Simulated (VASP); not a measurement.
# MoSeS in VASP: single point with PBEsol+D4

Aim: the single point of MoSeS with PBEsol+D4.

All numbers are computed with VASP 6.6.1; they aren't measurements. Logs are shortened: lines on timing, memory, paths and dates and some standing lists are left out, and cuts for length are marked.

## Step 1: The cell of the first run

The cell holds a slab with vacuum, 3 atoms: a = 3.155 Å, b = 3.155 Å, c = 24.520 Å, α = 90.00°, β = 90.00°, γ = 120.00°.

## Step 2: Single point, PBEsol+D4

INCAR reads:

```
SYSTEM = MoSeS
PREC     = Accurate       ! precision mode
ENCUT    = 400            ! plane-wave cutoff, eV
EDIFF    = 1E-6           ! SCF threshold, eV
ISMEAR   = 0              ! smearing method
SIGMA    = 0.04           ! smearing width, eV
LREAL    = .FALSE.        ! projectors in reciprocal space
LASPH    = .TRUE.         ! aspherical terms in the spheres
NELM     = 120            ! most SCF steps
ALGO     = Normal         ! electronic algorithm
ISIF     = 2              ! what is computed and relaxed
LWAVE    = .FALSE.        ! write WAVECAR
LCHARG   = .FALSE.        ! write CHGCAR
LDIPOL   = .TRUE.       
IDIPOL   = 3            
DIPOL    = 0.5 0.5 0.624
GGA      = PS             ! functional
IVDW     = 13             ! dispersion correction
NBANDS   = 20             ! bands
GGA_COMPAT= .FALSE.      
NELMDL   = -8
```

KPOINTS reads:

```
Automatic mesh
0
G
  12 12 1
  0 0 0
```

POSCAR reads:

```
MoSeS
1.0
    3.1552996899      0.0000000000      0.0000000000
   -1.5776498450      2.7325696880      0.0000000000
    0.0000000000      0.0000000000     24.5200000000
Se Mo S
1 1 1
Direct
    0.3333333333      0.6666666667      0.5567343975
    0.6666666667      0.3333333333      0.6266410646
    0.3333333333      0.6666666667      0.6893755601
```

Potentials or basis: VASP PAW PBE potentials, release 64 (Se, Mo_sv, S).

Launch:

```
$ cat potpaw_PBE.64/Se/POTCAR potpaw_PBE.64/Mo_sv/POTCAR potpaw_PBE.64/S/POTCAR > POTCAR
$ mpirun -np 1 vasp_std > vasp.out
```

OUTCAR:

```text
SYSTEM = MoSeS
   PREC = Accurate
   ENCUT = 400
   EDIFF = 1E-6
   ISMEAR = 0
   LREAL = .FALSE.
   LASPH = .TRUE.
   NELM = 120
   ISIF = 2
   GGA = PS
   IVDW = 13
   NELMDL = -8

 ion  position               nearest neighbor table
   1  0.333  0.667  0.557-   2 2.50   2 2.50   2 2.50
   2  0.667  0.333  0.627-   3 2.38   3 2.38   3 2.38   1 2.50   1 2.50   1 2.50
   3  0.333  0.667  0.689-   2 2.38   2 2.38   2 2.38

  LATTYP: Found a hexagonal cell.
 ALAT       =     3.1552996899
 C/A-ratio  =     7.7710526447

  Lattice vectors:

 A1 = (   3.1552996899,   0.0000000000,   0.0000000000)
 A2 = (  -1.5776498450,   2.7325696880,   0.0000000000)
 A3 = (   0.0000000000,   0.0000000000,  24.5200000000)

Analysis of symmetry for initial positions (statically):
=====================================================================
 Subroutine PRICEL returns:
 Original cell was already a primitive cell.

 Routine SETGRP: Setting up the symmetry group for a
 hexagonal supercell.

 Subroutine GETGRP returns: Found  6 space group operations
 (whereof  6 operations were pure point group operations)
 out of a pool of 24 trial point group operations.

The static configuration has the point symmetry C_3v.

Analysis of symmetry for dynamics (positions and initial velocities):
=====================================================================
 Subroutine PRICEL returns:
 Original cell was already a primitive cell.

 Routine SETGRP: Setting up the symmetry group for a
 hexagonal supercell.

 Subroutine GETGRP returns: Found  6 space group operations
 (whereof  6 operations were pure point group operations)
 out of a pool of 24 trial point group operations.

The dynamic configuration has the point symmetry C_3v.

 Subroutine INISYM returns: Found  6 space group operations
 (whereof  6 operations are pure point group operations),
 and found     1 'primitive' translations

----------------------------------------------------------------------------------------

                                     Primitive cell

  volume of cell :     211.4133

  direct lattice vectors                    reciprocal lattice vectors
     3.155299690  0.000000000  0.000000000     0.316927106  0.182977950  0.000000000
    -1.577649845  2.732569688  0.000000000     0.000000000  0.365955900  0.000000000
     0.000000000  0.000000000 24.520000000     0.000000000  0.000000000  0.040783034

  length of vectors
     3.155299690  3.155299690 24.520000000     0.365955900  0.365955900  0.040783034

  position of ions in fractional coordinates (direct lattice)
     0.333333333  0.666666667  0.556734398
     0.666666667  0.333333333  0.626641065
[... 83 lines left out ...]
   PSTRESS=    0.0 pullay stress
   NELECT =      26.0000    total number of electrons
   NUPDOWN=      -1.0000    fix difference up-down
   EMIN   =  10.00;   EMAX   =-10.00  energy-range for DOS
   EFERMI =   0.00;   METHOD = LEGACY
   ISMEAR =     0;   SIGMA  =   0.04  broadening in eV -4-tet -1-fermi 0-gaus
   EFERMI_NEDOS =   21; number of points for ismear=-14 and -15
   IALGO  =     38    algorithm
   IMIX   =      4    mixing-type and parameters
     AMIX     =   0.40;   BMIX     =  1.00
     AMIX_MAG =   1.60;   BMIX_MAG =  1.00
  volume/ion in A,a.u.               =      70.47       475.56
  Fermi-wavevector in a.u.,A,eV,Ry     =   0.814120  1.538464  9.017827  0.662792
  Thomas-Fermi vector in A             =   1.923969
   LORBIT       =      0    0 simple, 1 ext, 2 COOP (PROOUT), +10 PAW based schemes
   GGA     = PS    functional components
   LHFCALC =     F    Hartree Fock is set to
   AEXX    =    0.0000 exact exchange contribution
   IVDW    =    13    specifies the selected vdW correction
   LEPSILON=     F    determine dielectric tensor
   LRPA    =     F    only Hartree local field effects (RPA)
 non-spin polarized calculation
 Gauss-broadening in eV      SIGMA  =   0.04
  energy-cutoff  :      400.00
  volume of cell :      211.41
 maximum number of plane-waves:      3862
 NGX is ok and might be reduce to    24
   NGX = 11   NGY = 11   NGZ = 79

 dipolmoment           0.000000      0.000000     -0.000020 electrons x Angstroem

 number of electron      25.9999998 magnetization

 dipolmoment           0.000000      0.000000      0.034157 electrons x Angstroem

 Free energy of the ion-electron system (eV)
  ---------------------------------------------------
  ext. energy  EPLUGINS =         0.00000000
  ---------------------------------------------------
  free energy    TOTEN  =       -22.45843539 eV

  energy without entropy =      -22.45843539  energy(sigma->0) =      -22.45843539

 E-fermi :  -2.2142     XC(G=0):  -3.2912

 val. band max:       -2.3965111861   @ k =   0.3333   0.3333   0.0000
 cond. band min:      -0.7149298348   @ k =   0.1667   0.1667   0.0000
 fundamental gap:      1.6815813513
 Fermi energy:        -2.2142266707

 k-point     1 :       0.0000    0.0000    0.0000
  band No.  band energies     occupation
      1     -63.0182      2.00000
      2     -37.2713      2.00000
      3     -36.9689      2.00000
      4     -36.9689      2.00000
      5     -16.9324      2.00000
      6     -15.5587      2.00000
[... 426 lines left out ...]
     19       4.7651      0.00000
     20       7.0661      0.00000

------------------------ aborting loop because EDIFF is reached ----------------------------------------

 vacuum level on the upper side and lower side of the slab       (xc-potential included)         0.342        -0.357

  DFT-D4 for vdW energy calculation

  Edisp (eV):   -0.55092

  FORCE on cell =-STRESS in cart. coord.  units (eV):
  Direction    XX          YY          ZZ          XY          YZ          ZX
  --------------------------------------------------------------------------------------
  -------------------------------------------------------------------------------------
  Total       0.80965     0.80965    -0.04547    -0.00000     0.00000    -0.00000
  in kB       6.13587     6.13587    -0.34457    -0.00000     0.00000    -0.00000
  external pressure =        3.98 kB  Pullay stress =        0.00 kB

 VOLUME and BASIS-vectors are now :
 -----------------------------------------------------------------------------
  energy-cutoff  :      400.00
  volume of cell :      211.41
      direct lattice vectors                 reciprocal lattice vectors
     3.155299690  0.000000000  0.000000000     0.316927106  0.182977950  0.000000000
    -1.577649845  2.732569688  0.000000000     0.000000000  0.365955900  0.000000000
     0.000000000  0.000000000 24.520000000     0.000000000  0.000000000  0.040783034

 POSITION                                       TOTAL-FORCE (eV/Angst)
 -----------------------------------------------------------------------------------
     -0.00000      1.82171     13.65113         0.000000     -0.000000     -0.028479
      1.57765      0.91086     15.36524        -0.000000      0.000000      0.020600
     -0.00000      1.82171     16.90349         0.000000      0.000000      0.007879
 -----------------------------------------------------------------------------------
    total drift:                               -0.000000      0.000000      0.000101

  FREE ENERGIE OF THE ION-ELECTRON SYSTEM (eV)
  ---------------------------------------------------
  free  energy   TOTEN  =       -23.0093518825 eV

  energy  without entropy=      -23.0093518825  energy(sigma->0) =      -23.00935188

 vacuum level on the upper side and lower side of the slab         3.563         2.846
```

OSZICAR:

```text
N       E                     dE             d eps       ncg     rms          rms(c)
DAV:   1     0.127398581488E+03    0.12740E+03   -0.12031E+04  1048   0.820E+02
DAV:   2    -0.132299635832E+02   -0.14063E+03   -0.13692E+03  1016   0.199E+02
DAV:   3    -0.235724633814E+02   -0.10342E+02   -0.10270E+02  1028   0.485E+01
[... 17 lines left out ...]
DAV:  21    -0.224583726350E+02   -0.20283E-04   -0.30719E-07   784   0.283E-03    0.241E-03
DAV:  22    -0.224584169299E+02   -0.44295E-04   -0.20490E-06   816   0.453E-03    0.174E-03
DAV:  23    -0.224584233871E+02   -0.64572E-05   -0.82847E-08   716   0.114E-03    0.165E-03
DAV:  24    -0.224584346033E+02   -0.11216E-04   -0.45607E-07   692   0.173E-03    0.487E-04
DAV:  25    -0.224584353947E+02   -0.79135E-06   -0.15591E-08   608   0.433E-04
   1 F= -.23009352E+02 E0= -.23009352E+02  d E =-.299943E-12
```

stdout:

```text
POSCAR found type information on POSCAR SeMoS
 POSCAR found :  3 types and       3 ions
 scaLAPACK will be used
 -----------------------------------------------------------------------------
|                                                                             |
|                                                                             |
|     You enforced a specific xc type in the INCAR file but a different       |
|     I HOPE YOU KNOW WHAT YOU ARE DOING!                                     |
|                                                                             |
 -----------------------------------------------------------------------------

 LDA part: xc-table for (Slater+PW92), standard interpolation
 POSCAR, INCAR and KPOINTS ok, starting setup
 FFT: planning ... GRIDC
 FFT: planning ... GRID_SOFT
 FFT: planning ... GRID
 WAVECAR not read
 entering main loop
```

It took 1.8 min on 1 thread of Intel Xeon 6975P-C (Granite Rapids), shared host; peak memory 0.3 GiB.

What came out:

```yaml
Free_energy: -23.0094 eV
Largest_force: 0.028 eV/Å
Band_gap_on_the_k_mesh: 1.68 eV (least direct gap 1.88 eV)
Dispersion_energy_per_atom: -0.184 eV
```

Forces in eV/Å, atoms in the order of the input:
```
Se   0.000  0.000 -0.028
Mo   0.000  0.000  0.021
S    0.000  0.000  0.008
```

Levels at points of the mesh, in eV from the valence-band top:
```tsv
k point	band 11	band 12	band 13	band 14	band 15	band 16
(0.00, 0.00, 0.00)	-1.05	-1.05	-0.25	3.06	3.06	3.45
(0.50, 0.00, 0.00)	-2.07	-0.70	-0.54	2.41	2.74	3.84
```

Caveat: the PAW data sets were made with another functional, which shifts forces and pressure a little.
